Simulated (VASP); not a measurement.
# TaN (P6/mmm) in VASP: notebook

The runs below take TaN through relaxation of shape and atoms at fixed volume, single point, with PBEsol, RPBE+D4, PBEsol+D3(BJ).

All numbers are computed with VASP 6.6.1; they aren't measurements. Logs are shortened: lines on timing, memory, paths and dates and some standing lists are left out, and cuts for length are marked.

**1. The cell of the first run**

It takes space group P6/mmm (No. 191, hexagonal). The conventional cell has a = 5.203 Å, b = 5.203 Å, c = 2.904 Å, α = 90.00°, β = 90.00°, γ = 120.00°. Within 3.4 Å of Ta (site symmetry 6/mmm) lie 6 N at 2.60 Å and 14 Ta at 2.90 to 3.34 Å. Within 3.1 Å of Ta (site symmetry -6m2) lie 6 N at 2.09 Å and 5 Ta at 2.90 to 3.00 Å. Within 3.0 Å of N (site symmetry mmm) lie 6 Ta at 2.09 to 2.60 Å and 6 N at 2.60 to 2.90 Å.

**2. Relaxation of shape and atoms at fixed volume, PBEsol, collinear spin (11.35 Å³/atom)**

INCAR reads:

```
SYSTEM = TaN
  ALGO = Normal
  EDIFF = 1E-6
  EDIFFG = -0.01
  ENCUT = 600
  GGA = PS
  IBRION = 2
  ISIF = 4
  ISMEAR = 0
  ISPIN = 2
  LASPH = .True.
  LCHARG = .False.
  LMAXMIX = 4
  LORBIT = 11
  LREAL = .False.
  LWAVE = .False.
  MAGMOM = 0.05 -0.05 -0.05 0 0 0
  NELM = 150
  NSW = 60
  PREC = Accurate
  SIGMA = 0.05
```

KPOINTS reads:

```
k-points
0
Gamma
  6 6 8
  0 0 0
```

POSCAR reads:

```
TaN
1.0
    5.2028301259      0.0000000000      0.0000000000
   -2.6014150630      4.5057830606      0.0000000000
    0.0000000000      0.0000000000      2.9041048153
Ta N
3 3
Direct
    0.0000000000      0.0000000000      0.0000000000
    0.3333333333      0.6666666667      0.5000000000
    0.6666666667      0.3333333333      0.5000000000
    0.5000000000      0.0000000000      0.0000000000
    0.5000000000      0.5000000000      0.0000000000
    0.0000000000      0.5000000000      0.0000000000
```

Potentials or basis: VASP PAW PBE potentials, release 64 (Ta_pv, N).

Started as:

```bash
$ cat potpaw_PBE.64/Ta_pv/POTCAR potpaw_PBE.64/N/POTCAR > POTCAR
$ mpirun -np 1 vasp_std > vasp.out
```

OUTCAR:

```text
SYSTEM = TaN
   EDIFF = 1E-6
   EDIFFG = -0.01
   ENCUT = 600
   GGA = PS
   IBRION = 2
   ISIF = 4
   ISMEAR = 0
   ISPIN = 2
   LASPH = .True.
   LORBIT = 11
   LREAL = .False.
   NELM = 150
   NSW = 60
   PREC = Accurate

 ion  position               nearest neighbor table
   1  0.000  0.000  0.000-   5 2.60   5 2.60   4 2.60   4 2.60   6 2.60   6 2.60   3 3.34   3 3.34
                             2 3.34   2 3.34   2 3.34   3 3.34   2 3.34   3 3.34   2 3.34   3 3.34
   2  0.333  0.667  0.500-   6 2.09   6 2.09   4 2.09   4 2.09   5 2.09   5 2.09   3 3.00   3 3.00
                             3 3.00   1 3.34   1 3.34   1 3.34   1 3.34   1 3.34   1 3.34
   3  0.667  0.333  0.500-   6 2.09   6 2.09   4 2.09   4 2.09   5 2.09   5 2.09   2 3.00   2 3.00
                             2 3.00   1 3.34   1 3.34   1 3.34   1 3.34   1 3.34   1 3.34
   4  0.500  0.000  0.000-   2 2.09   3 2.09   2 2.09   3 2.09   1 2.60   1 2.60
   5  0.500  0.500  0.000-   2 2.09   3 2.09   2 2.09   3 2.09   1 2.60   1 2.60
   6  0.000  0.500  0.000-   2 2.09   3 2.09   2 2.09   3 2.09   1 2.60   1 2.60

  LATTYP: Found a hexagonal cell.
 ALAT       =     5.2028301259
 C/A-ratio  =     0.5581779041

  Lattice vectors:

 A1 = (   5.2028301259,   0.0000000000,   0.0000000000)
 A2 = (  -2.6014150630,   4.5057830606,   0.0000000000)
 A3 = (   0.0000000000,   0.0000000000,   2.9041048153)

Analysis of symmetry for initial positions (statically):
=====================================================================
 Subroutine PRICEL returns:
 Original cell was already a primitive cell.

 Routine SETGRP: Setting up the symmetry group for a
 hexagonal supercell.

 Subroutine GETGRP returns: Found 24 space group operations
 (whereof 24 operations were pure point group operations)
 out of a pool of 24 trial point group operations.

The static configuration has the point symmetry D_6h.

Analysis of symmetry for dynamics (positions and initial velocities):
=====================================================================
 Subroutine PRICEL returns:
 Original cell was already a primitive cell.

 Routine SETGRP: Setting up the symmetry group for a
 hexagonal supercell.

 Subroutine GETGRP returns: Found 24 space group operations
 (whereof 24 operations were pure point group operations)
 out of a pool of 24 trial point group operations.

The dynamic configuration has the point symmetry D_6h.

Analysis of structural, dynamic, and magnetic symmetry:
=====================================================================
 Subroutine PRICEL returns:
[... 210 lines left out ...]

 number of electron      48.0000002 magnetization       0.0000005

 Free energy of the ion-electron system (eV)
  ---------------------------------------------------
  ext. energy  EPLUGINS =         0.00000000
  ---------------------------------------------------
  free energy    TOTEN  =       -68.71404545 eV

  energy without entropy =      -68.71129869  energy(sigma->0) =      -68.71267207

 E-fermi :   8.0164     XC(G=0): -13.1773

 val. band max:        8.0130672055   @ k =   0.1667   0.0000   0.3750
 cond. band min:       8.0195288595   @ k =   0.1667   0.0000   0.2500
 fundamental gap:      0.0064616540
 Fermi energy:         8.0163679036

 spin component 1

 k-point     1 :       0.0000    0.0000    0.0000
  band No.  band energies     occupation
      1     -28.1395      1.00000
      2     -28.1395      1.00000
      3     -27.7530      1.00000
      4     -27.7530      1.00000
      5     -27.5370      1.00000
      6     -27.4231      1.00000
[... 733 lines left out ...]
     27      10.1858      0.00000
     28      10.7815      0.00000

 [... further k-points ...]

 spin component 2

 k-point     1 :       0.0000    0.0000    0.0000
  band No.  band energies     occupation
      1     -28.1395      1.00000
      2     -28.1395      1.00000
      3     -27.7530      1.00000
      4     -27.7530      1.00000
      5     -27.5370      1.00000
      6     -27.4231      1.00000
[... 733 lines left out ...]
     27      10.1858      0.00000
     28      10.7789      0.00000

 [... further k-points ...]

------------------------ aborting loop because EDIFF is reached ----------------------------------------

  FORCE on cell =-STRESS in cart. coord.  units (eV):
  Direction    XX          YY          ZZ          XY          YZ          ZX
  --------------------------------------------------------------------------------------
  -------------------------------------------------------------------------------------
  Total        0.3390622      0.3390622      0.2931079     -0.0000000     -0.0000000      0.0000000
  in kB        7.9793536      7.9793536      6.8978835     -0.0000000     -0.0000000      0.0000000
  external PRESSURE =       7.6188636 kB  Pullay stress =       0.0000000 kB

 VOLUME and BASIS-vectors are now :
 -----------------------------------------------------------------------------
  energy-cutoff  :      600.00
  volume of cell :       68.08
      direct lattice vectors                 reciprocal lattice vectors
     5.198143834 -0.000000000 -0.000000000     0.192376362  0.111068544  0.000000000
    -2.599071917  4.501724612  0.000000000     0.000000000  0.222137089  0.000000000
     0.000000000 -0.000000000  2.909343462     0.000000000  0.000000000  0.343720160

 POSITION                                       TOTAL-FORCE (eV/Angst)
 -----------------------------------------------------------------------------------
      0.00000     -0.00000      0.00000        -0.000000     -0.000000      0.000000
     -0.00000      3.00115      1.45467         0.000000     -0.000000     -0.000000
      2.59907      1.50057      1.45467        -0.000000      0.000000      0.000000
      2.59907     -0.00000     -0.00000        -0.000000      0.000000      0.000000
      1.29954      2.25086     -0.00000        -0.000000      0.000000      0.000000
     -1.29954      2.25086      0.00000        -0.000000     -0.000000      0.000000
 -----------------------------------------------------------------------------------
    total drift:                                0.000000      0.000000     -0.000000

  FREE ENERGIE OF THE ION-ELECTRON SYSTEM (eV)
  ---------------------------------------------------
  free  energy   TOTEN  =       -68.7140454537 eV

  energy  without entropy=      -68.7112986920  energy(sigma->0) =      -68.71267207

 reached required accuracy - stopping structural energy minimisation

 total charge

# of ion       s       p       d       tot
------------------------------------------
    1        0.269   6.113   2.251   8.633
    2        0.323   6.311   2.426   9.060
    3        0.323   6.311   2.426   9.060
    4        1.241   2.537   0.000   3.778
    5        1.241   2.537   0.000   3.778
    6        1.241   2.537   0.000   3.778
--------------------------------------------------
tot          4.636  26.347   7.103  38.086

 magnetization (x)

# of ion       s       p       d       tot
------------------------------------------
    1        0.000   0.000  -0.000  -0.000
    2        0.000   0.000   0.000   0.000
    3        0.000   0.000   0.000   0.000
    4        0.000   0.000   0.000   0.000
    5        0.000   0.000   0.000   0.000
    6        0.000   0.000   0.000   0.000
--------------------------------------------------
tot          0.000   0.000  -0.000  -0.000
```

CONTCAR:

```text
TaN
   1.00000000000000
     5.1981438335319297   -0.0000000000001362   -0.0000000000000000
    -2.5990719168160381    4.5017246123597410    0.0000000000000000
     0.0000000000000000   -0.0000000000000000    2.9093434617707485
  Ta              N
     3     3
Direct
     0.0000000000000000    0.0000000000000000    0.0000000000000000
     0.3333333332999970    0.6666666667000030    0.5000000000000000
     0.6666666667000030    0.3333333332999970    0.5000000000000000
     0.5000000000000000    0.0000000000000000    0.0000000000000000
     0.5000000000000000    0.5000000000000000    0.0000000000000000
     0.0000000000000000    0.5000000000000000    0.0000000000000000

  0.00000000E+00  0.00000000E+00  0.00000000E+00
  0.00000000E+00  0.00000000E+00  0.00000000E+00
  0.00000000E+00  0.00000000E+00  0.00000000E+00
  0.00000000E+00  0.00000000E+00  0.00000000E+00
  0.00000000E+00  0.00000000E+00  0.00000000E+00
  0.00000000E+00  0.00000000E+00  0.00000000E+00
```

It took 98 s on 1 thread of Intel Xeon 6975P-C (Granite Rapids), shared host; peak memory 0.3 GiB.

Results:

```yaml
Free_energy: -68.7140 eV
Energy_gained_by_relaxing: 0.0 meV/atom
Ionic_steps: 2
Pressure_after_relaxing: 0.8 GPa
Band_gap_on_the_k_mesh: zero (filled and empty bands overlap)
Net_moment: 0.00 μB per cell
Valence_electrons_inside_the_program's_atomic_spheres: Ta 8.63, 9.06 (each value once); N 3.78
```

Stress tensor (GPa, compression positive):
```
0.80 0.00 0.00
0.00 0.80 0.00
0.00 0.00 0.69
```

The path:
| step | energy change (eV) | largest force (eV/Å) | pressure (GPa) | volume (Å³) |
| --- | --- | --- | --- | --- |
| 1 | 0.0000 | 0.0000 | 0.95 | 68.08 |
| 2 | -0.0003 | 0.0000 | 0.76 | 68.08 |

Final structure:
```
Ta N
1.0
     5.19814    0.00000    0.00000
    -2.59907    4.50172    0.00000
     0.00000    0.00000    2.90934
Ta N
3 3
Direct
  0.00000 0.00000 0.00000
  0.33333 0.66667 0.50000
  0.66667 0.33333 0.50000
  0.50000 0.00000 0.00000
  0.50000 0.50000 0.00000
  0.00000 0.50000 0.00000
```

Caveat: the PAW data sets were made with another functional, which shifts forces and pressure a little; spin-orbit coupling is left out, which moves the levels of the heavy elements.

**3. Relaxation of shape and atoms at fixed volume, RPBE+D4, collinear spin**

This run uses another cell than the first one, of 11.28 Å³/atom.

INCAR reads:

```
ALGO = Normal
EDIFF = 1E-6
EDIFFG = -0.02
ENCUT = 600
GGA = RP
IBRION = 2
ISIF = 4
ISMEAR = 0
ISPIN = 2
IVDW = 13
LASPH = T
LCHARG = F
LMAXMIX = 4
LORBIT = 11
LREAL = F
LWAVE = F
MAGMOM = 0.05 -0.05 -0.05 0 0 0
NELM = 150
NSW = 60
PREC = Accurate
SIGMA = 0.05
```

KPOINTS reads:

```
k-points
0
Gamma
  6 6 8
```

Edit POSCAR of step 2 so:

```diff
@@ -2,5 +2,5 @@
 1.0
-    5.2028301259      0.0000000000      0.0000000000
-   -2.6014150630      4.5057830606      0.0000000000
-    0.0000000000      0.0000000000      2.9041048153
+    5.1803463499      0.0000000000      0.0000000000
+   -2.5901731750      4.4863115394      0.0000000000
+    0.0000000000      0.0000000000      2.9132277698
 Ta N
```

Potentials or basis: VASP PAW PBE potentials, release 64 (Ta_pv, N).

Started as:

```bash
$ cat potpaw_PBE.64/Ta_pv/POTCAR potpaw_PBE.64/N/POTCAR > POTCAR
$ mpirun -np 1 vasp_std > vasp.out
```

It took 8.7 min on 1 thread of AMD EPYC 7R13, shared host; peak memory 0.31 GiB.

The run converged. Its results:

```
Free energy                                           : -65.2132 eV
Energy gained by relaxing                             : 0.1 meV/atom
Ionic steps                                           : 3
Pressure after relaxing                               : 6.2 GPa
Band gap on the k mesh                                : zero (filled and empty bands overlap)
Net moment                                            : 0.00 μB per cell
Valence electrons inside the program's atomic spheres : Ta 8.63, 9.05 (each value once); N 3.82
Dispersion energy per atom                            : -0.598 eV
```

The path:
| step | energy change (eV) | largest force (eV/Å) | pressure (GPa) | volume (Å³) |
| --- | --- | --- | --- | --- |
| 1 | 0.0000 | 0.0000 | 5.89 | 67.71 |
| 2 | -0.0008 | 0.0000 | 6.29 | 67.71 |
| 3 | -0.0008 | 0.0000 | 6.19 | 67.71 |

Final structure:
```
CELL_PARAMETERS angstrom
5.18720 0.00000 0.00000
-2.59360 4.49225 0.00000
0.00000 0.00000 2.90553
ATOMIC_POSITIONS crystal
Ta 0.00000 0.00000 0.00000
Ta 0.33333 0.66667 0.50000
Ta 0.66667 0.33333 0.50000
N 0.50000 0.00000 0.00000
N 0.50000 0.50000 0.00000
N 0.00000 0.50000 0.00000
```

Levels at points of the mesh, in eV from the Fermi level:
Spin up:
```
           k point  band 21  band 22  band 23  band 24  band 25  band 26  band 27  band 28
(0.00, 0.00, 0.00)    -3.07    -2.56    -2.10    -1.25    -1.25     0.82     0.82     1.26
(0.50, 0.00, 0.00)    -3.46    -2.97    -1.73    -0.70     1.33     1.83     1.86     2.26
(0.00, 0.00, 0.50)    -3.16    -3.16    -1.97     0.88     0.88     1.44     1.81     2.52
(0.50, 0.00, 0.50)    -3.43    -3.16    -2.19    -1.26     1.04     1.37     3.08     3.49
```
Spin down:
| k point | band 22 | band 23 | band 24 | band 25 | band 26 | band 27 |
| --- | --- | --- | --- | --- | --- | --- |
| (0.00, 0.00, 0.00) | -2.56 | -2.10 | -1.25 | -1.25 | 0.82 | 0.82 |
| (0.50, 0.00, 0.00) | -2.97 | -1.73 | -0.70 | 1.33 | 1.83 | 1.86 |
| (0.00, 0.00, 0.50) | -3.16 | -1.97 | 0.88 | 0.88 | 1.44 | 1.81 |
| (0.50, 0.00, 0.50) | -3.16 | -2.19 | -1.26 | 1.04 | 1.37 | 3.08 |

Caveat: the PAW data sets were made with another functional, which shifts forces and pressure a little; spin-orbit coupling is left out, which moves the levels of the heavy elements.

[end of part 1 of 2]

The gap in the log of VASP goes by the Fermi energy; the results here count the filled bands.